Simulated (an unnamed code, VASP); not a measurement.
Two plane-wave programs on MoSeS

```xyz
3
Lattice="3.1756 0.0000 0.0000 -1.5878 2.7502 0.0000 0.0000 0.0000 24.5200" Properties=species:S:1:pos:R:3 pbc="T T T"
S     0.0000    0.0000   13.5027
Mo    0.0000    1.8334   15.0218
Se    0.0000    0.0000   16.7287
```

Alike in both runs: task single point; functional PBEsol; dispersion D3(BJ); k mesh 12 × 12 × 1; occupations gaussian, width 0.04 eV; no spin polarisation.

```csv
,VASP,unnamed code
version,VASP 6.6.1,unnamed code
potentials or method,"VASP PAW PBE potentials, release 64 (S, Mo_sv, Se), cutoff 400 eV","scalar-relativistic, plane waves, PAW"
valence electrons in the cell,26,36
```

```csv
,VASP,unnamed code,unnamed code less VASP
gap on the k mesh at the Fermi level (eV),1.73,1.73,-0.003
least direct gap on the mesh (eV),1.79,1.79,-0.003
rms of the force components (eV/Å),0.094,0.102,+0.0082
```

VASP's potentials were made for PBE, not for PBEsol. Atom by atom the forces differ by 0.022 eV/Å (rms over components). VASP's potentials hold 26 valence electrons a cell and the unnamed code's 36, so a difference there can come from the potentials and not from the codes.

Time and hardware:

|  | VASP | unnamed code |
| --- | --- | --- |
| wall time | not given | 2.7 s |
| run on | 1 core | 2 threads |
| processor | Intel Xeon 8259CL | AMD EPYC 9R45 (Zen 5) |
| launch command | `mpirun -np 1 vasp_std > vasp.out` | `dft run input.yaml --threads 2 --pin off --max-ram 5120MiB --backend cpu --events-out ev --progress --plain --runs-dir out` |

Each run was timed once on a shared host, so it is rough. A time includes anything else that the run computed. The unnamed code was a development build. These times show the scale of the cost.
